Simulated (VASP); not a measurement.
A run of VASP 6.6.1 is set up as follows.

The input INCAR:

```
PREC     = Accurate       # precision mode
ENCUT    = 520            # plane-wave cutoff, eV
EDIFF    = 1E-7           # SCF threshold, eV
ISMEAR   = 0              # smearing method
SIGMA    = 0.05           # smearing width, eV
LREAL    = Auto         
LASPH    = True           # aspherical terms in the spheres
NELM     = 150            # most SCF steps
ALGO     = Normal         # electronic algorithm
ISIF     = 2              # what is computed and relaxed
LWAVE    = False          # write WAVECAR
LCHARG   = False          # write CHGCAR
ISPIN    = 2              # spin polarisation
MAGMOM   = 0 0 0 0 0 0 0 0 0 0 0 0 0 0 0 0 0 0 0 0 0 0 0 0 0 0 0 0 0 0 0 0 0 0 0 0 0 0 0 0 0 0 0 0 0 0 0 0 0 # initial moments
LORBIT   = 11             # projections on sites
LMAXMIX  = 4              # l up to which the mixer works
GGA      = PE             # functional
NBANDS   = 212            # bands
LUSENCCL = False
```

KPOINTS

```
regular mesh
0
Gamma
  2 2 2
```

The input POSCAR:

```
Hf16SiO32
1.0
   -5.2194630000      5.0047640000      5.0326850000
    5.2194630000     -5.0047640000      5.0326850000
    5.2194630000      5.0047640000     -5.0326850000
Hf O Si
16 32 1
Direct
    0.2688782879      0.1463347392      0.1499219157
    0.7609318860      0.6326770429      0.1629227863
    0.7438509180      0.1402451060      0.6560751523
    0.2531196253      0.6343010230      0.6495151466
    0.0376226191      0.1229844127      0.3626434520
    0.5076048915      0.6065658132      0.3704206325
    0.5052646416      0.1026157534      0.8682983926
    0.0083538512      0.6003450957      0.8705492727
    0.9951227303      0.3955396875      0.1345265621
    0.4687486925      0.8813349075      0.1278362662
    0.4960013170      0.3966167969      0.6373935467
    0.9817622642      0.8688922151      0.6324785437
    0.7448496012      0.3471736233      0.3509012787
    0.2346358674      0.8520719444      0.3476732229
    0.2448572570      0.3538357664      0.8545213120
    0.7380575837      0.8552653911      0.8637582538
    0.2255458330      0.3678806152      0.2276721258
    0.7465283495      0.9085200193      0.1973789406
    0.7260618399      0.3745121753      0.7341310907
    0.2237262364      0.8670054927      0.7269013531
    0.9923756395      0.0109027413      0.0991591252
    0.4774086764      0.4947562789      0.1045630099
    0.4716359213     -0.0097373648      0.6008573485
    0.9777202318      0.4875627597      0.6099357145
    0.4769390643      0.1158697487      0.0965016120
    0.9700220149      0.6172120868      0.0971427108
    0.9422857039      0.0986106055      0.5629305010
    0.4748855236      0.6190428282      0.6003344026
    0.7245020836      0.3719930662      0.1043297323
    0.2208854239      0.8771819316      0.1037500848
    0.2301607304      0.3744453179      0.6129826325
    0.7366149711      0.8833712115      0.6306976560
    0.2874148639      0.1323125864      0.4033722962
    0.7914783918      0.6052722823      0.4120766868
    0.7679609755      0.1286593578      0.9093705892
    0.2713242667      0.6215304438      0.9035273798
    0.5241991308      0.3770041573      0.3940382348
    0.0255940937      0.8768177869      0.3916128064
    0.0172211969      0.3571543511      0.8866609696
    0.5117996990      0.8620455817      0.8879905900
    0.6270150329      0.1316604642      0.3986510061
    0.1392726676      0.6236654578      0.4008753503
    0.1500130187      0.1211757116      0.8889747768
    0.6450203338      0.6206743555      0.9057029893
    0.9191776976      0.2652709227      0.2847386845
    0.3398095108      0.7012551048      0.2441389732
    0.3976675903      0.2459494777      0.7711294090
    0.8906160798      0.7380014169      0.7766375517
    0.7342656122      0.8972563708      0.3828830981
```

Potentials or basis: VASP PAW PBE potentials, release 64 (Hf_pv, O, Si).

Run with:

```bash
$ cat potpaw_PBE.64/Hf_pv/POTCAR potpaw_PBE.64/O/POTCAR potpaw_PBE.64/Si/POTCAR > POTCAR
$ mpirun -np 1 vasp_std > vasp.out
```

(1) Estimate the net moment.

(2) Predict the band gap on the k mesh.

(3) Estimate the pressure.

(4) What does it give for the largest force?

Answers

(1) 0.00 μB per cell.

(2) 1.58 eV.

(3) 10.6 GPa.

(4) 0.137 eV/Å.

Caveat: the k points lie up to 0.43 Å⁻¹ apart; spin-orbit coupling is left out, which moves the levels of the heavy elements.

Run time: the PBE single point behind this (49 atoms in its input) took 12 min (wall time) on one NVIDIA H100 GPU, with one MPI rank of AMD EPYC 7R13 (Zen 3). The host and GPU were shared, so the time is rough.
